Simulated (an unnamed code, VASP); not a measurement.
**Two plane-wave programs on SnAu**

```
CELL_PARAMETERS angstrom
4.29149 0.00000 0.00000
-2.14574 3.71654 0.00000
0.00000 0.00000 5.50500
ATOMIC_POSITIONS crystal
Sn 0.66667 0.33333 0.75000
Sn 0.33333 0.66667 0.25000
Au 0.00000 0.00000 0.50000
Au 0.00000 0.00000 0.00000
```

Alike in both runs: functional LDA; k mesh 15 × 15 × 12; occupations gaussian, width 0.1 eV; no spin polarisation.

The unnamed code relaxed the structure, and its values are those at the end. VASP's run is a single point on that final structure, the one shown.

|  | VASP | unnamed code |
| --- | --- | --- |
| version | VASP 6.6.1 | unnamed code |
| potentials or method | VASP PAW LDA potentials, release 64 (Sn_d, Au) | scalar-relativistic, plane waves, PAW |
| plane-wave cutoff (eV) | 500 | 420 |
| valence electrons in the cell | 50 | 66 |

The unnamed code gave:

- gap on the k mesh at the Fermi level (eV): none
- pressure (GPa): 0.0

Which values does VASP return?

gap on the k mesh at the Fermi level (eV): none; pressure (GPa): 0.2.

The unnamed code warns that its potentials were made for another functional, while VASP's fit it. LDA's correlation is that of Perdew and Zunger in VASP and of Perdew and Wang (1992) in the unnamed code. A gap of «none» marks a metal or a gap that the smearing closes. VASP's potentials hold 50 valence electrons a cell and the unnamed code's 66, so a difference there can come from the potentials and not from the codes.

Spin-orbit coupling is off throughout.

Run times:

- unnamed code: 40 s of wall time on 4 threads of an Intel Xeon Platinum 8488C (Sapphire Rapids), started by `dft run input.yaml --threads 4 --pin off --max-ram 10240MiB --backend cpu --events-out ev --progress --plain --runs-dir out`.

Each run was timed once on a shared host, so it is rough. The unnamed code's time covers its whole relaxation, of 6 steps. The unnamed code was a development build. These times show the scale of the cost.
